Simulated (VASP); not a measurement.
# TaO3 in VASP: a series of runs

Runs on TaO3. Level: PBE+D3(BJ). Tasks: single point.

All numbers are computed with VASP 6.6.1; they aren't measurements. Logs are shortened: lines on timing, memory, paths and dates and some standing lists are left out, and cuts for length are marked.

**1. The cell of the first run**

The cell holds a slab with vacuum, 4 atoms: a = 3.028 Å, b = 3.028 Å, c = 19.253 Å, α = 90.00°, β = 90.00°, γ = 120.00°.

**2. Single point, PBE+D3(BJ), collinear spin, ferromagnetic start**

INCAR

```
SYSTEM = TaO3
ALGO = Normal ; DIPOL = 0.5 0.5 0.290
EDIFF = 1E-6 ; ENCUT = 520
GGA = PE ; GGA_COMPAT = .False.
IDIPOL = 3 ; ISIF = 2
ISMEAR = 0 ; ISPIN = 2
IVDW = 12 ; LASPH = .True.
LCHARG = .True. ; LDIPOL = .True.
LELF = .True. ; LMAXMIX = 4
LORBIT = 11 ; LREAL = .False.
LVACPOTAV = .True. ; LVHAR = .True.
LWAVE = .False. ; MAGMOM = 0.2 0.2 0.2 0.2
NBANDS = 26 ; NELM = 200
NELMDL = -8 ; PREC = Accurate
SIGMA = 0.1
```

KPOINTS

```
k-points
0
Gamma
  9 9 1
  0 0 0
```

POSCAR

```
TaO3
1.0
    3.0283507987      0.0000000000      0.0000000000
   -1.5141753994      2.6226287233      0.0000000000
    0.0000000000      0.0000000000     19.2525760668
Ta O
1 3
Direct
    0.0000000000      0.0000000000      0.2662650450
    0.3333333333      0.6666666667      0.3247656856
    0.6666666667      0.3333333333      0.2077644044
    0.8888888889      0.1111111111      0.3632021005
```

Potentials or basis: VASP PAW PBE potentials, release 64 (Ta_pv, O).

Command:

```
cat potpaw_PBE.64/Ta_pv/POTCAR potpaw_PBE.64/O/POTCAR > POTCAR
mpirun -np 1 vasp_std > vasp.out
```

OUTCAR:

```text
SYSTEM = TaO3
   EDIFF = 1E-6
   ENCUT = 520
   GGA = PE
   ISIF = 2
   ISMEAR = 0
   ISPIN = 2
   IVDW = 12
   LASPH = .True.
   LORBIT = 11
   LREAL = .False.
   NELM = 200
   NELMDL = -8
   PREC = Accurate
 IVDW          = 12

 ion  position               nearest neighbor table
   1  0.000  0.000  0.266-   4 1.96   3 2.08   2 2.08   3 2.08   2 2.08   3 2.08   2 2.08
   2  0.333  0.667  0.325-   4 1.71   4 1.71   1 2.08   1 2.08   1 2.08
   3  0.667  0.333  0.208-   1 2.08   1 2.08   1 2.08
   4  0.889  0.111  0.363-   2 1.71   2 1.71   1 1.96

  LATTYP: Found a hexagonal cell.
 ALAT       =     3.0283507987
 C/A-ratio  =     6.3574458002

  Lattice vectors:

 A1 = (   3.0283507987,   0.0000000000,   0.0000000000)
 A2 = (  -1.5141753994,   2.6226287233,   0.0000000000)
 A3 = (   0.0000000000,   0.0000000000,  19.2525760668)

Analysis of symmetry for initial positions (statically):
=====================================================================
 Subroutine PRICEL returns:
 Original cell was already a primitive cell.

 Routine SETGRP: Setting up the symmetry group for a
 hexagonal supercell.

 Subroutine GETGRP returns: Found  2 space group operations
 (whereof  2 operations were pure point group operations)
 out of a pool of 24 trial point group operations.

The static configuration has the point symmetry C_1h.

Analysis of symmetry for dynamics (positions and initial velocities):
=====================================================================
 Subroutine PRICEL returns:
 Original cell was already a primitive cell.

 Routine SETGRP: Setting up the symmetry group for a
 hexagonal supercell.

 Subroutine GETGRP returns: Found  2 space group operations
 (whereof  2 operations were pure point group operations)
 out of a pool of 24 trial point group operations.

The dynamic configuration has the point symmetry C_1h.

Analysis of structural, dynamic, and magnetic symmetry:
=====================================================================
 Subroutine PRICEL returns:
 Original cell was already a primitive cell.

 Routine SETGRP: Setting up the symmetry group for a
 hexagonal supercell.

 Subroutine GETGRP returns: Found  2 space group operations
 (whereof  2 operations were pure point group operations)
 out of a pool of 24 trial point group operations.

The overall configuration has the point symmetry C_1h.

 Subroutine INISYM returns: Found  2 space group operations
 (whereof  2 operations are pure point group operations),
 and found     1 'primitive' translations

----------------------------------------------------------------------------------------

                                     Primitive cell

  volume of cell :     152.9086

  direct lattice vectors                    reciprocal lattice vectors
     3.028350799  0.000000000  0.000000000     0.330212735  0.190648411  0.000000000
    -1.514175399  2.622628723  0.000000000     0.000000000  0.381296823  0.000000000
     0.000000000  0.000000000 19.252576067     0.000000000  0.000000000  0.051941101

  length of vectors
     3.028350799  3.028350799 19.252576067     0.381296823  0.381296823  0.051941101

  position of ions in fractional coordinates (direct lattice)
     0.000000000  0.000000000  0.266265045
     0.333333333  0.666666667  0.324765686
     0.666666667  0.333333333  0.207764404
     0.888888889  0.111111111  0.363202100

  ion indices of the primitive-cell ions
   primitive index   ion index
                 1           1
                 2           2
                 3           3
                 4           4

----------------------------------------------------------------------------------------

 KPOINTS: k-points

Automatic generation of k-mesh.
 Grid dimensions read from file:
 generate k-points for:    9    9    1

 Generating k-lattice:

  Cartesian coordinates                     Fractional coordinates (reciprocal lattice)
     0.036690304  0.021183157  0.000000000     0.111111111 -0.000000000  0.000000000
     0.000000000  0.042366314  0.000000000     0.000000000  0.111111111  0.000000000
     0.000000000  0.000000000  0.051941101     0.000000000  0.000000000  1.000000000

  Length of vectors
     0.042366314  0.042366314  0.051941101

  Shift w.r.t. Gamma in fractional coordinates (k-lattice)
     0.000000000  0.000000000  0.000000000

 Subroutine IBZKPT returns following result:
 ===========================================

 Found     25 irreducible k-points:

 Following reciprocal coordinates:
            Coordinates               Weight
  0.000000  0.000000  0.000000      1.000000
  0.111111 -0.000000  0.000000      4.000000
 -0.111111  0.111111  0.000000      2.000000
  0.222222 -0.000000  0.000000      4.000000
 -0.222222  0.222222  0.000000      2.000000
  0.333333  0.000000  0.000000      4.000000
[... 16 lines left out ...]
 -0.222222 -0.444444  0.000000      4.000000
  0.444444  0.333333  0.000000      4.000000
   k-points           NKPTS =     25   k-points in BZ     NKDIM =     25   number of bands    NBANDS=     26
   number of dos      NEDOS =    301   number of ions     NIONS =      4
   total plane-waves  NPLWV =  82944
   dimension x,y,z NGX =    24 NGY =   24 NGZ =  144
   dimension x,y,z NGXF=    48 NGYF=   48 NGZF=  288
   ions per type =               1   3
   NGX,Y,Z   is equivalent  to a cutoff of  13.18, 13.18, 12.43 a.u.
   NGXF,Y,Z  is equivalent  to a cutoff of  26.35, 26.35, 24.87 a.u.
 SYSTEM =  TaO3
   PREC   = accura    normal or accurate (medium, high low for compatibility)
   ISTART =      0    job   : 0-new  1-cont  2-samecut
   ICHARG =      2    charge: 1-file 2-atom 10-const
   ISPIN  =      2    spin polarized calculation?
   LNONCOLLINEAR =      F non collinear calculations
   LSORBIT =      F    spin-orbit coupling
   LASPH  =      T    aspherical Exc in radial PAW
   ENCUT  =  520.0 eV  38.22 Ry    6.18 a.u.   5.63  5.63 35.80*2*pi/ulx,y,z
   NELM   =    200;   NELMIN=  2; NELMDL= -8     # of ELM steps
   EDIFF  = 0.1E-05   stopping-criterion for ELM
   LREAL  =      F    real-space projection
   EDIFFG = 0.1E-04   stopping-criterion for IOM
   NSW    =      0    number of steps for IOM
   IBRION =     -1    ionic relax: 0-MD 1-quasi-New 2-CG
   NFREE  =      0    steps in history (QN), initial steepest desc. (CG)
   ISIF   =      2    stress and relaxation
   ISYM   =      2    0-nonsym 1-usesym 2-fastsym
   POTIM  = 0.5000    time-step for ionic-motion
   TEBEG  =    0.0;   TEEND  =   0.0 temperature during run
   PSTRESS=    0.0 pullay stress
   NELECT =      29.0000    total number of electrons
   NUPDOWN=      -1.0000    fix difference up-down
   EMIN   =  10.00;   EMAX   =-10.00  energy-range for DOS
   EFERMI =   0.00;   METHOD = LEGACY
   ISMEAR =     0;   SIGMA  =   0.10  broadening in eV -4-tet -1-fermi 0-gaus
   EFERMI_NEDOS =   21; number of points for ismear=-14 and -15
   IALGO  =     38    algorithm
   IMIX   =      4    mixing-type and parameters
     AMIX     =   0.40;   BMIX     =  1.00
     AMIX_MAG =   1.60;   BMIX_MAG =  1.00
  volume/ion in A,a.u.               =      38.23       257.97
  Fermi-wavevector in a.u.,A,eV,Ry     =   0.940582  1.777443 12.037012  0.884695
  Thomas-Fermi vector in A             =   2.068009
   LORBIT       =     11    0 simple, 1 ext, 2 COOP (PROOUT), +10 PAW based schemes
   GGA     = PE    functional components
   LHFCALC =     F    Hartree Fock is set to
   AEXX    =    0.0000 exact exchange contribution
   IVDW    =    12    specifies the selected vdW correction
   LEPSILON=     F    determine dielectric tensor
   LRPA    =     F    only Hartree local field effects (RPA)
 spin polarized calculation
 Gauss-broadening in eV      SIGMA  =   0.10
  energy-cutoff  :      520.00
  volume of cell :      152.91
 maximum number of plane-waves:      4199
   NGX = 11   NGY = 11   NGZ = 71

 dipolmoment           0.000000      0.000000     -0.130228 electrons x Angstroem

 number of electron      29.0000010 magnetization       0.3934634

 dipolmoment           0.000000      0.000000      0.067814 electrons x Angstroem

 Free energy of the ion-electron system (eV)
  ---------------------------------------------------
  ext. energy  EPLUGINS =         0.00000000
  ---------------------------------------------------
  free energy    TOTEN  =       -30.29961194 eV

  energy without entropy =      -30.28925349  energy(sigma->0) =      -30.29443271

 E-fermi :  -3.0338     XC(G=0):  -3.6349

 val. band max:       -3.0406228695   @ k =   0.3333   0.0000   0.0000
 cond. band min:      -3.0274922384   @ k =   0.2222  -0.0000   0.0000
 fundamental gap:      0.0131306311
 Fermi energy:        -3.0337999097

 spin component 1

 k-point     1 :       0.0000    0.0000    0.0000
  band No.  band energies     occupation
      1     -39.3808      1.00000
      2     -38.9035      1.00000
      3     -38.8934      1.00000
      4     -26.2020      1.00000
      5     -22.9582      1.00000
      6     -19.5968      1.00000
[... 18 lines left out ...]
     25       4.6161      0.00000
     26       5.4938      0.00000

 k-point     2 :       0.1111   -0.0000    0.0000
  band No.  band energies     occupation
      1     -39.3569      1.00000
      2     -39.0116      1.00000
      3     -38.9218      1.00000
      4     -26.0235      1.00000
      5     -22.9383      1.00000
      6     -19.8773      1.00000
[... 18 lines left out ...]
     25       4.9166      0.00000
[... 608 lines left out ...]
     25       8.3141      0.00000
     26       9.0615      0.00000

 k-point    24 :       0.4444    0.3333    0.0000
  band No.  band energies     occupation
      1     -39.7206      1.00000
      2     -39.3228      1.00000
      3     -39.0862      1.00000
      4     -25.1115      1.00000
      5     -22.6586      1.00000
      6     -20.7089      1.00000
[... 18 lines left out ...]
     25       8.5236      0.00000
     26       9.1182      0.00000

 [... further k-points ...]

 spin component 2

 k-point     1 :       0.0000    0.0000    0.0000
  band No.  band energies     occupation
      1     -39.3340      1.00000
      2     -38.8105      1.00000
      3     -38.8082      1.00000
      4     -26.0700      1.00000
      5     -22.9028      1.00000
      6     -19.3750      1.00000
[... 18 lines left out ...]
     25       4.6340      0.00000
     26       5.5929      0.00000

 k-point     2 :       0.1111   -0.0000    0.0000
  band No.  band energies     occupation
      1     -39.3106      1.00000
      2     -38.9237      1.00000
      3     -38.8305      1.00000
      4     -25.8907      1.00000
      5     -22.8878      1.00000
      6     -19.6509      1.00000
[... 18 lines left out ...]
     25       4.9299      0.00000
[... 608 lines left out ...]
     25       8.3459      0.00000
     26       9.1101      0.00000

 k-point    24 :       0.4444    0.3333    0.0000
  band No.  band energies     occupation
      1     -39.6382      1.00000
      2     -39.2374      1.00000
      3     -39.0240      1.00000
      4     -24.9813      1.00000
      5     -22.6185      1.00000
      6     -20.4685      1.00000
[... 18 lines left out ...]
     25       8.5632      0.00000
     26       9.1815      0.00000

 [... further k-points ...]

------------------------ aborting loop because EDIFF is reached ----------------------------------------

 Edisp (eV)   -0.55613

 E8    (eV) :    -0.2370

  FORCE on cell =-STRESS in cart. coord.  units (eV):
  Direction    XX          YY          ZZ          XY          YZ          ZX
  --------------------------------------------------------------------------------------
  -------------------------------------------------------------------------------------
  Total       8.38364    16.21400    -0.67523     6.78129    -0.24842     0.43028
  in kB      87.84387   169.89041    -7.07505    71.05439    -2.60296     4.50845
  external pressure =       83.55 kB  Pullay stress =        0.00 kB

 VOLUME and BASIS-vectors are now :
 -----------------------------------------------------------------------------
  energy-cutoff  :      520.00
  volume of cell :      152.91
      direct lattice vectors                 reciprocal lattice vectors
     3.028350799  0.000000000  0.000000000     0.330212735  0.190648411  0.000000000
    -1.514175399  2.622628723  0.000000000     0.000000000  0.381296823  0.000000000
     0.000000000  0.000000000 19.252576067     0.000000000  0.000000000  0.051941101

 POSITION                                       TOTAL-FORCE (eV/Angst)
 -----------------------------------------------------------------------------------
      0.00000      0.00000      5.12629         0.957306     -0.552701      0.859244
     -0.00000      1.74842      6.25258        -0.875326      0.505370     -2.197704
      1.51418      0.87421      4.00000        -0.524502      0.302822      0.205846
      2.52363      0.29140      6.99258         0.442523     -0.255491      1.132614
 -----------------------------------------------------------------------------------
    total drift:                               -0.000285      0.000165     -0.001213

  FREE ENERGIE OF THE ION-ELECTRON SYSTEM (eV)
  ---------------------------------------------------
  free  energy   TOTEN  =       -30.8557448461 eV

  energy  without entropy=      -30.8453863990  energy(sigma->0) =      -30.85056562

 vacuum level on the upper side and lower side of the slab         3.806         2.261

 total charge

# of ion       s       p       d       tot
------------------------------------------
    1        0.317   6.298   2.393   9.008
    2        1.624   3.375   0.000   4.999
    3        1.572   3.470   0.000   5.042
    4        1.650   3.207   0.000   4.858
--------------------------------------------------
tot          5.164  16.351   2.393  23.907

 magnetization (x)

# of ion       s       p       d       tot
------------------------------------------
    1        0.001   0.003   0.110   0.114
    2        0.010   0.021   0.000   0.031
    3        0.000   0.020   0.000   0.020
    4        0.003   0.155   0.000   0.158
--------------------------------------------------
tot          0.014   0.199   0.110   0.323
```

Run time: 4.2 min. Hardware: 1 thread of Oxide Virtual Turin-like, shared host; peak memory 0.4 GiB.

What came out:

| Quantity | Value |
| --- | --- |
| Free energy | -30.8557 eV |
| Largest force | 2.419 eV/Å |
| Net moment | 0.39 μB per cell |
| Site moments | Ta +0.11; O +0.03, +0.02, +0.16 μB |
| Valence electrons inside the program's atomic spheres | Ta 9.01; O 5.00, 5.04, 4.86 |
| Dispersion energy per atom | -0.139 eV |

Forces on the atoms (eV/Å):
```
Ta   0.957 -0.553  0.859
O   -0.875  0.505 -2.198
O   -0.525  0.303  0.206
O    0.443 -0.255  1.133
```

Caveat: a moment this small can come from the mesh or the smearing; spin-orbit coupling is left out, which moves the levels of the heavy elements.

**3. Single point, PBE+D3(BJ), collinear spin**

INCAR

```
SYSTEM = TaO3
  ALGO = Normal
  DIPOL = 0.5 0.5 0.305
  EDIFF = 1E-6
  ENCUT = 520
  GGA = PE
  GGA_COMPAT = .FALSE.
  IDIPOL = 3
  ISIF = 2
  ISMEAR = 0
  ISPIN = 2
  IVDW = 12
  LASPH = .TRUE.
  LCHARG = .FALSE.
  LDIPOL = .TRUE.
  LMAXMIX = 4
  LORBIT = 11
  LREAL = .FALSE.
  LWAVE = .FALSE.
  MAGMOM = 0 0 0 2
  NBANDS = 26
  NELM = 200
  NELMDL = -8
  PREC = Accurate
  SIGMA = 0.1
```

KPOINTS

```
k-points
0
G
  9 9 1
  0 0 0
```

POSCAR: that of step 2 with these lines changed.

```diff
@@ -11,2 +11,2 @@
     0.6666666667      0.3333333333      0.2077644044
-    0.8888888889      0.1111111111      0.3632021005
+    0.7777777778      0.2222222222      0.4218955447
```

Potentials or basis: VASP PAW PBE potentials, release 64 (Ta_pv, O).

Command:

```
cat potpaw_PBE.64/Ta_pv/POTCAR potpaw_PBE.64/O/POTCAR > POTCAR
mpirun -np 1 vasp_std > vasp.out
```

Run time: 10 min. Hardware: 1 thread of Oxide Virtual Turin-like, shared host; peak memory 0.41 GiB.

Results (log left out):

```
Free energy                                           : -31.2276 eV
Largest force                                         : 1.234 eV/Å
Net moment                                            : 1.75 μB per cell
Site moments                                          : Ta -0.10; O +0.04, -0.01, +1.50 μB
Valence electrons inside the program's atomic spheres : Ta 8.82; O 5.01, 5.03, 4.57
Dispersion energy per atom                            : -0.135 eV
```

Forces in eV/Å, atoms in the order of the input:
```
Ta   0.223 -0.129  0.716
O   -0.263  0.152 -1.196
O   -0.096  0.056 -0.045
O    0.137 -0.079  0.525
```

Levels at points of the mesh, in eV from the Fermi level:
Spin up:
```tsv
k point	band 13	band 14	band 15	band 16	band 17	band 18
(0.00, 0.00, 0.00)	-3.00	-2.15	-1.56	0.29	0.30	1.77
```
Spin down:
| k point | band 10 | band 11 | band 12 | band 13 | band 14 | band 15 | band 16 | band 17 | band 18 | band 19 |
| --- | --- | --- | --- | --- | --- | --- | --- | --- | --- | --- |
| (0.00, 0.00, 0.00) | -4.39 | -3.94 | -3.92 | -0.08 | 0.15 | 0.24 | 0.94 | 1.14 | 1.71 | 3.39 |

Caveat: spin-orbit coupling is left out, which moves the levels of the heavy elements.

**4. Single point, PBE+D3(BJ), collinear spin**

INCAR

```
SYSTEM = TaO3
ALGO = Normal
DIPOL = 0.5 0.5 0.321
EDIFF = 1E-6
ENCUT = 520
GGA = PE
GGA_COMPAT = .False.
IDIPOL = 3
ISIF = 2
ISMEAR = 0
ISPIN = 2
IVDW = 12
LASPH = .True.
LCHARG = .False.
LDIPOL = .True.
LMAXMIX = 4
LORBIT = 11
LREAL = .False.
LWAVE = .False.
MAGMOM = 0 0 0 2
NBANDS = 26
NELM = 200
NELMDL = -8
PREC = Accurate
SIGMA = 0.1
```

KPOINTS

```
k-points
0
Gamma
  9 9 1
  0 0 0
```

POSCAR: that of step 3 with these lines changed.

```diff
@@ -11,2 +11,2 @@
     0.6666666667      0.3333333333      0.2077644044
-    0.7777777778      0.2222222222      0.4218955447
+    0.7777777778      0.2222222222      0.4842248660
```

Command:

```
cat potpaw_PBE.64/Ta_pv/POTCAR potpaw_PBE.64/O/POTCAR > POTCAR
mpirun -np 1 vasp_std > vasp.out
```

It took 13 min on 1 thread of Oxide Virtual Turin-like, shared host; peak memory 0.4 GiB.

The run converged. Its results:

| Quantity | Value |
| --- | --- |
| Free energy | -31.3087 eV |
| Largest force | 0.336 eV/Å |
| Net moment | 1.93 μB per cell |
| Site moments | Ta -0.02; O +0.00, -0.00, +1.57 μB |
| Valence electrons inside the program's atomic spheres | Ta 8.82; O 5.02, 5.03, 4.54 |
| Dispersion energy per atom | -0.120 eV |

Forces on the atoms (eV/Å):
```
Ta   0.003 -0.002  0.336
O   -0.001  0.001 -0.193
O   -0.002  0.001 -0.084
O    0.000  0.000 -0.059
```

Levels at points of the mesh, in eV from the Fermi level:
Spin up:
```csv
k point,band 12,band 13,band 14,band 15,band 16,band 17,band 18,band 19
"(0.00, 0.00, 0.00)",-3.97,-3.80,-2.05,-2.02,0.18,0.19,1.70,3.00
```
Spin down:
```csv
k point,band 10,band 11,band 12,band 13,band 14,band 15,band 16,band 17,band 18,band 19
"(0.00, 0.00, 0.00)",-4.45,-3.97,-3.97,-0.11,0.16,0.16,0.88,0.89,1.69,3.03
```

Caveat: spin-orbit coupling is left out, which moves the levels of the heavy elements.

**5. Overview**

| spin | cell | gap on the mesh (eV) | moment (μB) | largest force (eV/Å) |
| --- | --- | --- | --- | --- |
| collinear, ferromagnetic start | as given, atomic positions A | none | 0.39 | 2.42 |
| collinear | as given, atomic positions B | none | 1.75 | 1.23 |
| collinear | as given, atomic positions C | none | 1.93 | 0.34 |

Alike in all rows: task single point; level PBE+D3(BJ); potentials or basis VASP PAW PBE potentials, release 64 (Ta_pv, O); k mesh 9 × 9 × 1; cutoff (eV) 520; smearing gaussian 0.1 eV.

Caveats: spin-orbit coupling is left out, which moves the levels of the heavy elements; a moment this small can come from the mesh or the smearing (at least some runs).

Absolute energies hang on the potentials; compare differences alone.

The gap in the log of VASP goes by the Fermi energy; the results here count the filled bands.